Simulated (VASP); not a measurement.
# MgI2 (Fm-3m) in VASP: G0W0 quasiparticle levels with PBE

Aim: the G0W0 quasiparticle levels of MgI2 with PBE.

All numbers are computed with VASP 6.6.1; they aren't measurements. Logs are shortened: lines on timing, memory, paths and dates and some standing lists are left out, and cuts for length are marked.

## (1) The cell of the first run

Symmetry: Fm-3m, No. 225, cubic system. The conventional cell has a = 7.511 Å, b = 7.511 Å, c = 7.511 Å, α = 90.00°, β = 90.00°, γ = 90.00°. Within 4.3 Å of Mg (site symmetry m-3m) lie 8 I at 3.25 Å. Within 4.3 Å of I (site symmetry -43m) lie 4 Mg at 3.25 Å and 6 I at 3.76 Å.

## (2) G0W0 quasiparticle levels, PBE

POSCAR reads:

```
MgI2
1.0
    0.0000000000      3.7557205864      3.7557205864
    3.7557205864      0.0000000000      3.7557205864
    3.7557205864      3.7557205864      0.0000000000
Mg I
1 2
Direct
    0.0000000000      0.0000000000      0.0000000000
    0.2500000000      0.2500000000      0.2500000000
    0.7500000000      0.7500000000      0.7500000000
```

INCAR.step1 reads:

```
ALGO = Normal
EDIFF = 1E-8
ENCUT = 500
GGA = PE
ISMEAR = 0
LASPH = T
LCHARG = F
LREAL = F
LWAVE = T
NELM = 100
PREC = Accurate
SIGMA = 0.01
```

INCAR.step2 reads:

```
ALGO = Exact
EDIFF = 1E-8
ENCUT = 500
GGA = PE
ISMEAR = 0
ISTART = 1
LASPH = T
LCHARG = F
LOPTICS = T
LREAL = F
LWAVE = T
NBANDS = 248
NELM = 1
PREC = Accurate
SIGMA = 0.01
```

INCAR.step3 reads:

```
ALGO = EVGW0
EDIFF = 1E-8
ENCUT = 500
ENCUTGW = 100.0
GGA = PE
ISMEAR = 0
ISTART = 1
LASPH = T
LCHARG = F
LREAL = F
LWAVE = F
NBANDS = 248
NBANDSGW = 16
NELMGW = 1
NOMEGA = 96
OMEGAMAX = 20
PREC = Accurate
PRECFOCK = Fast
SIGMA = 0.01
```

KPOINTS reads:

```
k-points
0
Gamma
  4 4 4
```

Potentials or basis: VASP PAW PBE potentials, release 64 (Mg_GW, I_GW).

Started as:

```sh
$ cat potpaw_PBE.64/Mg_GW/POTCAR potpaw_PBE.64/I_GW/POTCAR > POTCAR
$ cp INCAR.step1 INCAR
$ mpirun -np 1 vasp_std > vasp.out
$ cp INCAR.step2 INCAR
$ mpirun -np 1 vasp_std > vasp.out
$ cp INCAR.step3 INCAR
$ mpirun -np 1 vasp_std > vasp.out
```

OUTCAR:

```text
EDIFF = 1E-8
   ENCUT = 500
   ENCUTGW = 100.0
   GGA = PE
   ISMEAR = 0
   ISTART = 1
   LASPH = T
   LREAL = F
   NELMGW = 1
   PREC = Accurate
   PRECFOCK = Fast

 ion  position               nearest neighbor table
   1  0.000  0.000  0.000-
   2  0.250  0.250  0.250-
   3  0.750  0.750  0.750-

  LATTYP: Found a face centered cubic cell.
 ALAT       =     7.5114411728

  Lattice vectors:

 A1 = (   0.0000000000,   3.7557205864,   3.7557205864)
 A2 = (   3.7557205864,   0.0000000000,   3.7557205864)
 A3 = (   3.7557205864,   3.7557205864,   0.0000000000)

Analysis of symmetry for initial positions (statically):
=====================================================================
 Subroutine PRICEL returns:
 Original cell was already a primitive cell.

 Routine SETGRP: Setting up the symmetry group for a
 face centered cubic supercell.

 Subroutine GETGRP returns: Found 48 space group operations
 (whereof 48 operations were pure point group operations)
 out of a pool of 48 trial point group operations.

The static configuration has the point symmetry O_h .

Analysis of symmetry for dynamics (positions and initial velocities):
=====================================================================
 Subroutine PRICEL returns:
 Original cell was already a primitive cell.

 Routine SETGRP: Setting up the symmetry group for a
 face centered cubic supercell.

 Subroutine GETGRP returns: Found 48 space group operations
 (whereof 48 operations were pure point group operations)
 out of a pool of 48 trial point group operations.

The dynamic configuration has the point symmetry O_h .

 Subroutine INISYM returns: Found 48 space group operations
 (whereof 48 operations are pure point group operations),
 and found     1 'primitive' translations

----------------------------------------------------------------------------------------

                                     Primitive cell

  volume of cell :     105.9522

  direct lattice vectors                    reciprocal lattice vectors
     0.000000000  3.755720586  3.755720586    -0.133130245  0.133130245  0.133130245
     3.755720586  0.000000000  3.755720586     0.133130245 -0.133130245  0.133130245
     3.755720586  3.755720586  0.000000000     0.133130245  0.133130245 -0.133130245

  length of vectors
     5.311390990  5.311390990  5.311390990     0.230588348  0.230588348  0.230588348

  position of ions in fractional coordinates (direct lattice)
     0.000000000  0.000000000  0.000000000
     0.250000000  0.250000000  0.250000000
     0.750000000  0.750000000  0.750000000

  ion indices of the primitive-cell ions
   primitive index   ion index
                 1           1
                 2           2
                 3           3

----------------------------------------------------------------------------------------

 KPOINTS: k-points

Automatic generation of k-mesh.
 Grid dimensions read from file:
 generate k-points for:    4    4    4

 Generating k-lattice:

  Cartesian coordinates                     Fractional coordinates (reciprocal lattice)
    -0.033282561  0.033282561  0.033282561     0.250000000  0.000000000  0.000000000
     0.033282561 -0.033282561  0.033282561     0.000000000  0.250000000  0.000000000
     0.033282561  0.033282561 -0.033282561     0.000000000  0.000000000  0.250000000

  Length of vectors
     0.057647087  0.057647087  0.057647087

  Shift w.r.t. Gamma in fractional coordinates (k-lattice)
     0.000000000  0.000000000  0.000000000

 Subroutine IBZKPT returns following result:
 ===========================================

 Found      8 irreducible k-points:

 Following reciprocal coordinates:
            Coordinates               Weight
  0.000000  0.000000  0.000000      1.000000
  0.250000  0.000000  0.000000      8.000000
  0.500000  0.000000  0.000000      4.000000
  0.250000  0.250000  0.000000      6.000000
  0.500000  0.250000  0.000000     24.000000
 -0.250000  0.250000  0.000000     12.000000
  0.500000  0.500000  0.000000      3.000000
 -0.250000  0.500000  0.250000      6.000000
   k-points           NKPTS =      8   k-points in BZ     NKDIM =     64   number of bands    NBANDS=    248
   number of dos      NEDOS =    301   number of ions     NIONS =      3
   total plane-waves  NPLWV =  64000
   dimension x,y,z NGX =    40 NGY =   40 NGZ =   40
   dimension x,y,z NGXF=    80 NGYF=   80 NGZF=   80
   ions per type =               1   2
   NGX,Y,Z   is equivalent  to a cutoff of  12.52, 12.52, 12.52 a.u.
   NGXF,Y,Z  is equivalent  to a cutoff of  25.04, 25.04, 25.04 a.u.
 SYSTEM =  unknown system
   PREC   = accura    normal or accurate (medium, high low for compatibility)
   ISTART =      1    job   : 0-new  1-cont  2-samecut
   ICHARG =      0    charge: 1-file 2-atom 10-const
   ISPIN  =      1    spin polarized calculation?
   LNONCOLLINEAR =      F non collinear calculations
   LSORBIT =      F    spin-orbit coupling
   LASPH  =      T    aspherical Exc in radial PAW
   ENCUT  =  500.0 eV  36.75 Ry    6.06 a.u.   9.68  9.68  9.68*2*pi/ulx,y,z
   NELM   =     60;   NELMIN=  2; NELMDL=  0     # of ELM steps
   EDIFF  = 0.1E-07   stopping-criterion for ELM
   LREAL  =      F    real-space projection
   EDIFFG = 0.1E-06   stopping-criterion for IOM
   NSW    =      0    number of steps for IOM
   IBRION =     -1    ionic relax: 0-MD 1-quasi-New 2-CG
   NFREE  =      0    steps in history (QN), initial steepest desc. (CG)
   ISIF   =      0    stress and relaxation
   ISYM   =      3    0-nonsym 1-usesym 2-fastsym
   POTIM  = 0.5000    time-step for ionic-motion
   TEBEG  =    0.0;   TEEND  =   0.0 temperature during run
   PSTRESS=    0.0 pullay stress
   NELECT =      16.0000    total number of electrons
   NUPDOWN=      -1.0000    fix difference up-down
   EMIN   =  10.00;   EMAX   =-10.00  energy-range for DOS
   EFERMI =   0.00;   METHOD = LEGACY
   ISMEAR =     0;   SIGMA  =   0.01  broadening in eV -4-tet -1-fermi 0-gaus
   EFERMI_NEDOS =   21; number of points for ismear=-14 and -15
   IALGO  =     38    algorithm
   IMIX   =      4    mixing-type and parameters
     AMIX     =   0.40;   BMIX     =  1.00
     AMIX_MAG =   1.60;   BMIX_MAG =  1.00
  volume/ion in A,a.u.               =      35.32       238.33
  Fermi-wavevector in a.u.,A,eV,Ry     =   0.871789  1.647443 10.340654  0.760017
  Thomas-Fermi vector in A             =   1.990947
   LORBIT       =      0    0 simple, 1 ext, 2 COOP (PROOUT), +10 PAW based schemes
   GGA     = PE    functional components
   LHFCALC =     T    Hartree Fock is set to
   PRECFOCK=fast      Normal, Fast or Accurate (Low or Medium for compatibility)
   ENCUT4O =  -1.0   cutoff for four orbital integrals eV
   NKREDX  =     1    reduce k-point grid by
   NKREDY  =     1    reduce k-point grid by
   NKREDZ  =     1    reduce k-point grid by
   AEXX    =    1.0000 exact exchange contribution
   HFSCREEN=    0.0000 screening length (either q_TF or 0.3 A-1)
   HFSCREENC=   0.0000 screening length for correlation (either q_TF or 0.3 A-1)
   ENCUTFOCK=  -1.0 apply spherical cutoff to Coloumb kernel
   IVDW    =     0    specifies the selected vdW correction
   LEPSILON=     F    determine dielectric tensor
   LRPA    =     F    only Hartree local field effects (RPA)
   LRPAFORCE           =     F    calculate RPA forces
   ENCUTGW             = 100.0    cutoff for response function in eV
   ENCUTGWSOFT         =  80.0    soft cutoff for Coulomb kernel in GW response function in eV
   ENCUTLF             =  -1.0    cutoff for local field effects
   NELMGW              =     1    number of iterations in solving QP/BSE equation
   NELMHF              =     1    number of iterations in the inner HF iteration
   NKREDLFX            =     1    NKREDLFY  =   1   NKREDLFZ  =   1
 non-spin polarized calculation
 Gauss-broadening in eV      SIGMA  =   0.01
  energy-cutoff  :      500.00
  volume of cell :      105.95
 maximum number of plane-waves:      2733
 NGX is ok and might be reduce to    40
   NGX = 19   NGY = 19   NGZ = 19
 maximum number of plane-waves:       259
 NGX is ok and might be reduce to    18

 QP shifts <psi_nk| G(iteration)W_0 |psi_nk>: iteration 1
 for sc-GW calculations column KS-energies equals QP-energies in previous step
 and V_xc(KS)=  KS-energies - (<T + V_ion + V_H > + <T+V_H+V_ion>^1  + <V_x>^1)

 k-point   1 :       0.0000    0.0000    0.0000
  band No.  KS-energies  QP-energies   sigma(KS)   V_xc(KS)     V^pw_x(r,r')   Z            occupation Imag(sigma)

      1      -9.6747     -10.1244     -12.4449     -11.7301     -18.8661       0.6291       2.0000       1.2180
      2      -8.1132      -8.4863     -13.2130     -12.6473     -19.0493       0.6595       2.0000       0.9035
      3       0.3064      -0.5799     -11.8166     -10.5800     -14.0510       0.7168       2.0000       0.1614
      4       0.3064      -0.5799     -11.8166     -10.5800     -14.0510       0.7168       2.0000       0.1614
      5       0.3064      -0.5799     -11.8166     -10.5800     -14.0510       0.7168       2.0000       0.1614
      6       2.1540       1.3200     -12.1534     -11.0192     -13.7286       0.7354       2.0000       0.0647
[... 8 lines left out ...]
     15       9.8275       9.7279      -5.5121      -5.3823      -1.4370       0.7676       0.0000      -0.1569
     16      15.1193      15.3023      -7.3575      -7.5944      -2.1135       0.7725       0.0000      -0.6991

 k-point   2 :       0.2500    0.0000    0.0000
  band No.  KS-energies  QP-energies   sigma(KS)   V_xc(KS)     V^pw_x(r,r')   Z            occupation Imag(sigma)

      1      -9.4568      -9.8908     -12.5466     -11.8469     -18.8836       0.6202       2.0000       1.1448
      2      -8.3521      -8.7432     -13.0969     -12.4982     -19.0141       0.6532       2.0000       0.9419
      3       0.1494      -0.7155     -11.3280     -10.1233     -13.4761       0.7179       2.0000       0.1613
      4       0.4221      -0.4650     -11.7447     -10.5069     -13.9264       0.7166       2.0000       0.1494
      5       0.4221      -0.4650     -11.7447     -10.5069     -13.9264       0.7166       2.0000       0.1494
      6       1.1192       0.3498     -11.1570     -10.0973     -12.7894       0.7260       2.0000       0.0898
[... 8 lines left out ...]
     15      11.0581      11.0747      -6.1692      -6.1914      -1.8312       0.7527       0.0000      -0.2190
     16      12.6729      12.9547      -7.0321      -7.3974      -2.4762       0.7714       0.0000      -0.3376

 k-point   3 :       0.5000    0.0000    0.0000
  band No.  KS-energies  QP-energies   sigma(KS)   V_xc(KS)     V^pw_x(r,r')   Z            occupation Imag(sigma)

      1      -8.9217      -9.3438     -12.8038     -12.1461     -18.9342       0.6417       2.0000       1.0441
      2      -8.9080      -9.3355     -12.8304     -12.1660     -18.9439       0.6435       2.0000       1.0403
      3      -0.1344      -0.9654     -10.6945      -9.5630     -12.7749       0.7344       2.0000       0.1779
      4       0.7287      -0.1194     -11.4118     -10.2258     -13.3708       0.7151       2.0000       0.1217
      5       0.7603      -0.1087     -11.6279     -10.4051     -13.6718       0.7107       2.0000       0.1241
      6       0.7603      -0.1087     -11.6279     -10.4051     -13.6718       0.7107       2.0000       0.1241
[... 8 lines left out ...]
     15      10.2956      10.6288      -7.0370      -7.4872      -2.4820       0.7401       0.0000      -0.2268
     16      12.3789      12.8383      -7.7361      -8.3455      -3.1885       0.7540       0.0000      -0.2485

 k-point   4 :       0.2500    0.2500    0.0000
  band No.  KS-energies  QP-energies   sigma(KS)   V_xc(KS)     V^pw_x(r,r')   Z            occupation Imag(sigma)

      1      -9.4116      -9.8581     -12.5823     -11.8803     -18.8949       0.6360       2.0000       1.1468
      2      -8.3685      -8.7555     -13.0982     -12.4997     -19.0213       0.6466       2.0000       0.9363
      3      -0.1880      -1.0681     -10.8710      -9.6669     -13.0768       0.7309       2.0000       0.1967
      4      -0.1377      -1.0757     -11.5057     -10.2248     -13.8495       0.7324       2.0000       0.2041
      5      -0.1377      -1.0757     -11.5057     -10.2248     -13.8495       0.7324       2.0000       0.2041
      6       1.5517       0.7160     -12.1654     -11.0096     -13.9812       0.7231       2.0000       0.0838
[... 8 lines left out ...]
     15      11.5212      11.4822      -5.9516      -5.8999      -1.5591       0.7540       0.0000      -0.2373
     16      12.4284      12.7671      -7.5542      -8.0035      -2.9926       0.7538       0.0000      -0.2902
[... 24 lines left out ...]
      1      -9.1590      -9.5967     -12.7051     -12.0219     -18.9188       0.6407       2.0000       1.0898
      2      -8.6337      -9.0384     -12.9679     -12.3387     -18.9865       0.6431       2.0000       0.9821
      3      -0.8024      -1.7227     -10.9062      -9.6212     -13.3697       0.7162       2.0000       0.2438
      4       0.1623      -0.7088     -11.1413      -9.9418     -13.2640       0.7262       2.0000       0.1684
      5       0.5441      -0.3377     -11.5158     -10.2786     -13.6341       0.7128       2.0000       0.1426
      6       1.0154       0.1713     -11.6992     -10.5212     -13.6105       0.7166       2.0000       0.1047
[... 8 lines left out ...]
     15      11.3762      11.6741      -7.9375      -8.3360      -3.4602       0.7476       0.0000      -0.2222
     16      12.7087      13.1097      -7.7217      -8.2566      -3.0608       0.7495       0.0000      -0.3000

 k-point   7 :       0.5000    0.5000    0.0000
  band No.  KS-energies  QP-energies   sigma(KS)   V_xc(KS)     V^pw_x(r,r')   Z            occupation Imag(sigma)

      1      -9.1041      -9.5309     -12.7656     -12.0924     -18.9578       0.6340       2.0000       1.0618
      2      -8.5935      -8.9934     -13.0111     -12.3875     -19.0116       0.6413       2.0000       0.9687
      3      -1.5767      -2.5285     -10.6074      -9.2664     -13.3929       0.7098       2.0000       0.3264
      4      -0.4845      -1.4450     -11.3423     -10.0209     -13.7901       0.7269       2.0000       0.2340
      5      -0.4845      -1.4450     -11.3423     -10.0209     -13.7901       0.7269       2.0000       0.2340
      6       2.7646       1.9642     -12.5876     -11.5148     -14.0518       0.7460       2.0000       0.0569
[... 8 lines left out ...]
     15      10.5148      10.9498      -8.0131      -8.5835      -3.9108       0.7626       0.0000      -0.1176
     16      12.0006      12.1408      -6.5026      -6.6888      -1.6606       0.7533       0.0000      -0.2811

 k-point   8 :      -0.2500    0.5000    0.2500
  band No.  KS-energies  QP-energies   sigma(KS)   V_xc(KS)     V^pw_x(r,r')   Z            occupation Imag(sigma)

      1      -8.8662      -9.2841     -12.8715     -12.2181     -18.9731       0.6396       2.0000       1.0197
      2      -8.8662      -9.2841     -12.8715     -12.2181     -18.9731       0.6396       2.0000       1.0197
      3      -1.3871      -2.3134     -10.6475      -9.3380     -13.3383       0.7073       2.0000       0.2961
      4      -0.8018      -1.7721     -11.1137      -9.7574     -13.6528       0.7154       2.0000       0.2602
      5       0.8302      -0.0259     -11.6684     -10.4664     -13.6679       0.7123       2.0000       0.1179
      6       0.8302      -0.0259     -11.6684     -10.4664     -13.6679       0.7123       2.0000       0.1179
[... 8 lines left out ...]
     15      11.1488      11.5440      -7.8609      -8.3829      -3.4903       0.7571       0.0000      -0.2081
     16      11.4493      11.6304      -6.9240      -7.1637      -2.2395       0.7554       0.0000      -0.2869
```

It took 17 min on 1 thread of Intel Xeon Platinum 8259CL at 2.50GHz (Skylake/Cascade Lake), shared host; peak memory 1.6 GiB.

Results:

- Quasiparticle gap: 1.76 eV
- Least direct quasiparticle gap: 2.11 eV
- Band gap of the starting levels on the mesh: 0.57 eV
- Least direct gap of the starting levels on the mesh: 1.06 eV

Caveat: the k points lie up to 0.36 Å⁻¹ apart; bands, screening cutoff and mesh are small and nothing is extrapolated, so the quasiparticle values aren't converged; the structure was generated, so it needn't be the stable form of MgI2; spin-orbit coupling is left out, which moves the levels of the heavy elements.
